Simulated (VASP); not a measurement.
# Mo (Im-3m) in VASP: single point with PBE

Aim: the single point of Mo with PBE.

All numbers are computed with VASP 6.6.1; they aren't measurements. Logs are shortened: lines on timing, memory, paths and dates and some standing lists are left out, and cuts for length are marked.

**1. The cell of the first run**

The structure is cubic, space group Im-3m (No. 229). Conventional cell: a = 3.160 Å, b = 3.160 Å, c = 3.160 Å, α = 90.00°, β = 90.00°, γ = 90.00°. Within 3.6 Å of Mo (site symmetry m-3m) lie 14 Mo at 2.74 to 3.16 Å.

**2. Single point, PBE**

Contents of INCAR:

```
PREC = Accurate
ENCUT = 500
EDIFF = 1E-6
ISMEAR = 0
SIGMA = 0.1
LREAL = False
LASPH = True
NELM = 120
ALGO = Normal
ISIF = 2
LWAVE = False
LCHARG = True
GGA = PE
LELF = True
LVHAR = True
NBANDS = 13
GGA_COMPAT = False
```

Contents of KPOINTS:

```
regular mesh
0
Gamma
  18 18 18
```

Contents of POSCAR:

```
Mo
1.0
   -1.5802308517      1.5802308517      1.5802308517
    1.5802308517     -1.5802308517      1.5802308517
    1.5802308517      1.5802308517     -1.5802308517
Mo
1
Direct
    0.0000000000      0.0000000000      0.0000000000
```

Potentials or basis: VASP PAW PBE potentials, release 64 (Mo_sv).

The run is started by

```console
> cat potpaw_PBE.64/Mo_sv/POTCAR > POTCAR
> mpirun -np 1 vasp_std > vasp.out
```

OUTCAR:

```text
PREC = Accurate
   ENCUT = 500
   EDIFF = 1E-6
   ISMEAR = 0
   LREAL = False
   LASPH = True
   NELM = 120
   ISIF = 2
   GGA = PE

 ion  position               nearest neighbor table
   1  0.000  0.000  0.000-

  LATTYP: Found a body centered cubic cell.
 ALAT       =     3.1604617034

  Lattice vectors:

 A1 = (  -1.5802308517,   1.5802308517,   1.5802308517)
 A2 = (   1.5802308517,  -1.5802308517,   1.5802308517)
 A3 = (   1.5802308517,   1.5802308517,  -1.5802308517)

Analysis of symmetry for initial positions (statically):
=====================================================================
 Subroutine PRICEL returns:
 Original cell was already a primitive cell.

 Routine SETGRP: Setting up the symmetry group for a
 body centered cubic supercell.

 Subroutine GETGRP returns: Found 48 space group operations
 (whereof 48 operations were pure point group operations)
 out of a pool of 48 trial point group operations.

The static configuration has the point symmetry O_h .

Analysis of symmetry for dynamics (positions and initial velocities):
=====================================================================
 Subroutine PRICEL returns:
 Original cell was already a primitive cell.

 Routine SETGRP: Setting up the symmetry group for a
 body centered cubic supercell.

 Subroutine GETGRP returns: Found 48 space group operations
 (whereof 48 operations were pure point group operations)
 out of a pool of 48 trial point group operations.

The dynamic configuration has the point symmetry O_h .

 Subroutine INISYM returns: Found 48 space group operations
 (whereof 48 operations are pure point group operations),
 and found     1 'primitive' translations

----------------------------------------------------------------------------------------

                                     Primitive cell

  volume of cell :      15.7842

  direct lattice vectors                    reciprocal lattice vectors
    -1.580230852  1.580230852  1.580230852     0.000000000  0.316409466  0.316409466
     1.580230852 -1.580230852  1.580230852     0.316409466  0.000000000  0.316409466
     1.580230852  1.580230852 -1.580230852     0.316409466  0.316409466  0.000000000

  length of vectors
     2.737040123  2.737040123  2.737040123     0.447470558  0.447470558  0.447470558

  position of ions in fractional coordinates (direct lattice)
     0.000000000  0.000000000  0.000000000

  ion indices of the primitive-cell ions
   primitive index   ion index
[... 80 lines left out ...]
   ISYM   =      2    0-nonsym 1-usesym 2-fastsym
   POTIM  = 0.5000    time-step for ionic-motion
   TEBEG  =    0.0;   TEEND  =   0.0 temperature during run
   PSTRESS=    0.0 pullay stress
   NELECT =      14.0000    total number of electrons
   NUPDOWN=      -1.0000    fix difference up-down
   EMIN   =  10.00;   EMAX   =-10.00  energy-range for DOS
   EFERMI =   0.00;   METHOD = LEGACY
   ISMEAR =     0;   SIGMA  =   0.10  broadening in eV -4-tet -1-fermi 0-gaus
   EFERMI_NEDOS =   21; number of points for ismear=-14 and -15
   IALGO  =     38    algorithm
   IMIX   =      4    mixing-type and parameters
     AMIX     =   0.40;   BMIX     =  1.00
     AMIX_MAG =   1.60;   BMIX_MAG =  1.00
  volume/ion in A,a.u.               =      15.78       106.52
  Fermi-wavevector in a.u.,A,eV,Ry     =   1.572933  2.972413 33.662435  2.474119
  Thomas-Fermi vector in A             =   2.674293
   LORBIT       =      0    0 simple, 1 ext, 2 COOP (PROOUT), +10 PAW based schemes
   GGA     = PE    functional components
   LHFCALC =     F    Hartree Fock is set to
   AEXX    =    0.0000 exact exchange contribution
   IVDW    =     0    specifies the selected vdW correction
   LEPSILON=     F    determine dielectric tensor
   LRPA    =     F    only Hartree local field effects (RPA)
 non-spin polarized calculation
 Gauss-broadening in eV      SIGMA  =   0.10
  energy-cutoff  :      500.00
  volume of cell :       15.78
 maximum number of plane-waves:       418
   NGX =  9   NGY =  9   NGZ =  9

 number of electron      14.0000004 magnetization

 Free energy of the ion-electron system (eV)
  ---------------------------------------------------
  ext. energy  EPLUGINS =         0.00000000
  ---------------------------------------------------
  free energy    TOTEN  =       -10.93494570 eV

  energy without entropy =      -10.93229334  energy(sigma->0) =      -10.93361952

 E-fermi :  12.4553     XC(G=0): -13.3358

 val. band max:       12.4357460649   @ k =   0.3889   0.1111   0.0000
 cond. band min:      12.4590935579   @ k =  -0.3889   0.4444   0.2778
 fundamental gap:      0.0233474930
 Fermi energy:        12.4553377896

 k-point     1 :       0.0000    0.0000    0.0000
  band No.  band energies     occupation
      1     -48.8420      2.00000
      2     -22.1303      2.00000
      3     -22.1303      2.00000
      4     -22.1303      2.00000
      5       5.2342      2.00000
      6      11.0924      2.00000
      7      11.0924      2.00000
      8      11.0924      2.00000
      9      14.0823      0.00000
     10      14.0823      0.00000
     11      27.2550      0.00000
     12      27.2550      0.00000
     13      27.2550      0.00000
[... 354 lines left out ...]
  band No.  band energies     occupation
      1     -48.5875      2.00000
      2     -23.4037      2.00000
      3     -22.6014      2.00000
      4     -22.2001      2.00000
      5       7.5799      2.00000
      6       9.2367      2.00000
      7      12.4357      1.21827
      8      13.9824      0.00000
      9      15.1009      0.00000
     10      17.7568      0.00000
     11      24.0213      0.00000
     12      25.1822      0.00000
     13      29.3151      0.00000

 [... further k-points ...]

------------------------ aborting loop because EDIFF is reached ----------------------------------------

  FORCE on cell =-STRESS in cart. coord.  units (eV):
  Direction    XX          YY          ZZ          XY          YZ          ZX
  --------------------------------------------------------------------------------------
  -------------------------------------------------------------------------------------
  Total        0.0520570      0.0520570      0.0520570      0.0000000      0.0000000      0.0000000
  in kB        5.2840670      5.2840670      5.2840670      0.0000000      0.0000000      0.0000000
  external PRESSURE =       5.2840670 kB  Pullay stress =       0.0000000 kB

 VOLUME and BASIS-vectors are now :
 -----------------------------------------------------------------------------
  energy-cutoff  :      500.00
  volume of cell :       15.78
      direct lattice vectors                 reciprocal lattice vectors
    -1.580230852  1.580230852  1.580230852     0.000000000  0.316409466  0.316409466
     1.580230852 -1.580230852  1.580230852     0.316409466  0.000000000  0.316409466
     1.580230852  1.580230852 -1.580230852     0.316409466  0.316409466  0.000000000

 POSITION                                       TOTAL-FORCE (eV/Angst)
 -----------------------------------------------------------------------------------
      0.00000      0.00000      0.00000         0.000000      0.000000     -0.000000
 -----------------------------------------------------------------------------------
    total drift:                                0.000000      0.000000      0.000000

  FREE ENERGIE OF THE ION-ELECTRON SYSTEM (eV)
  ---------------------------------------------------
  free  energy   TOTEN  =       -10.9349456971 eV

  energy  without entropy=      -10.9322933364  energy(sigma->0) =      -10.93361952
```

OSZICAR:

```text
N       E                     dE             d eps       ncg     rms          rms(c)
DAV:   1     0.888995826560E+02    0.88900E+02   -0.78016E+03  5115   0.107E+03
DAV:   2    -0.104959183734E+02   -0.99396E+02   -0.95719E+02  5895   0.305E+02
DAV:   3    -0.115973922348E+02   -0.11015E+01   -0.10987E+01  5615   0.321E+01
DAV:   4    -0.115998833329E+02   -0.24911E-02   -0.24911E-02  5725   0.186E+00
DAV:   5    -0.115998992955E+02   -0.15963E-04   -0.15963E-04  5745   0.132E-01    0.144E+01
DAV:   6    -0.110170966235E+02    0.58280E+00   -0.73010E-01  5210   0.105E+01    0.385E+00
DAV:   7    -0.109386306309E+02    0.78466E-01   -0.14127E-01  5645   0.439E+00    0.955E-01
DAV:   8    -0.109348663128E+02    0.37643E-02   -0.40066E-03  5240   0.802E-01    0.193E-01
DAV:   9    -0.109349364064E+02   -0.70094E-04   -0.97120E-05  5920   0.121E-01    0.811E-02
DAV:  10    -0.109349452766E+02   -0.88702E-05   -0.12516E-05  5240   0.412E-02    0.705E-03
DAV:  11    -0.109349456971E+02   -0.42054E-06   -0.12484E-07  3050   0.383E-03
   1 F= -.10934946E+02 E0= -.10933620E+02  d E =-.265236E-02
```

It used 30 s of CPU time on 1 thread of Intel Xeon 8481C, on a shared host.

Results:

- Free energy: -10.9349 eV
- Pressure: 0.5 GPa
- Band gap on the k mesh: zero (bands 7 and 8 overlap by 5.27 eV)

Levels at points of the mesh, in eV from the Fermi level:
| k point | band 3 | band 4 | band 5 | band 6 | band 7 | band 8 | band 9 | band 10 | band 11 | band 12 |
| --- | --- | --- | --- | --- | --- | --- | --- | --- | --- | --- |
| (0.00, 0.00, 0.00) | -34.59 | -34.59 | -7.22 | -1.36 | -1.36 | -1.36 | 1.63 | 1.63 | 14.80 | 14.80 |
| (0.50, 0.00, 0.00) | -35.02 | -34.60 | -5.28 | -3.37 | 1.57 | 1.65 | 2.27 | 4.66 | 11.48 | 11.92 |
| (0.50, 0.50, 0.50) | -35.52 | -35.52 | -5.38 | -5.38 | 3.91 | 3.91 | 3.91 | 8.97 | 8.97 | 8.97 |

The gap in the log of VASP goes by the Fermi energy; the results here count the filled bands.